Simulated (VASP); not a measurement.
# LiMo3O4: single point with PBE

LiMo3O4:

```
Li Mo O
1.0
     4.52325    0.00000    0.00000
     0.00000    4.52325    0.00000
     0.00000    0.00000    4.52325
Li Mo O
1 3 4
Direct
  0.00000 0.00000 0.00000
  0.50000 0.00000 0.00000
  0.00000 0.50000 0.00000
  0.00000 0.00000 0.50000
  0.28390 0.28390 0.28390
  0.28390 0.71610 0.71610
  0.71610 0.71610 0.28390
  0.71610 0.28390 0.71610
```

```yaml
Program: VASP 6.6.1
Task: single point
Functional: PBE
Potentials_or_basis: VASP PAW PBE potentials, release 64 (Li_sv, Mo_sv, O)
Cutoff: 520 eV
k_mesh: 4 × 4 × 4
Occupations: gaussian, width 0.1 eV
Spin: collinear spin
Starting_moments: "[0.0, 0.21, 0.21, 0.21, 0.0, 0.0, 0.0, 0.0] μB"
Dipole_correction: no
Further_INCAR_settings: ALGO = Normal; EDIFF = 1e-06; NBANDS = 48
```

```yaml
Largest_force: 0.039 eV/Å
Net_moment: 0.00 μB per cell
Valence_electrons_inside_the_program's_atomic_spheres: Li 2.36; Mo 12.35; O 4.96
```

Forces in eV/Å, atoms in the order of the input:
```
Li   0.000  0.000  0.000
Mo   0.000  0.000  0.000
Mo   0.000  0.000  0.000
Mo   0.000  0.000  0.000
O    0.022  0.022  0.022
O    0.022 -0.022 -0.022
O   -0.022 -0.022  0.022
O   -0.022  0.022 -0.022
```

Levels at points of the mesh, in eV from the Fermi level:
Spin up:
```csv
k point,band 31,band 32,band 33,band 34,band 35,band 36,band 37,band 38
"(0.00, 0.00, 0.00)",-1.20,-1.20,-1.20,-0.39,-0.39,0.61,1.18,1.29
"(0.50, 0.00, 0.00)",-1.69,-1.69,-1.43,-0.46,-0.06,0.20,1.26,1.58
"(0.50, 0.50, 0.00)",-1.68,-0.69,-0.47,-0.41,0.28,0.28,0.56,0.56
"(0.50, 0.50, 0.50)",-0.57,-0.57,-0.28,0.39,0.39,0.39,0.84,0.84
```
Spin down:
| k point | band 30 | band 31 | band 32 | band 33 | band 34 | band 35 | band 36 | band 37 | band 38 | band 39 |
| --- | --- | --- | --- | --- | --- | --- | --- | --- | --- | --- |
| (0.00, 0.00, 0.00) | -1.45 | -1.20 | -1.20 | -1.20 | -0.39 | -0.39 | 0.61 | 1.18 | 1.29 | 1.29 |
| (0.50, 0.00, 0.00) | -2.22 | -1.69 | -1.69 | -1.43 | -0.46 | -0.06 | 0.20 | 1.26 | 1.58 | 2.39 |
| (0.50, 0.50, 0.00) | -1.68 | -1.68 | -0.69 | -0.47 | -0.41 | 0.28 | 0.28 | 0.56 | 0.56 | 1.47 |
| (0.50, 0.50, 0.50) | -0.57 | -0.57 | -0.57 | -0.28 | 0.39 | 0.39 | 0.39 | 0.84 | 0.84 | 0.84 |

It took 50 s on 1 thread of Intel(R) Xeon(R) 6975P-C (Granite Rapids), on a shared host, peak memory 0.27 GiB.
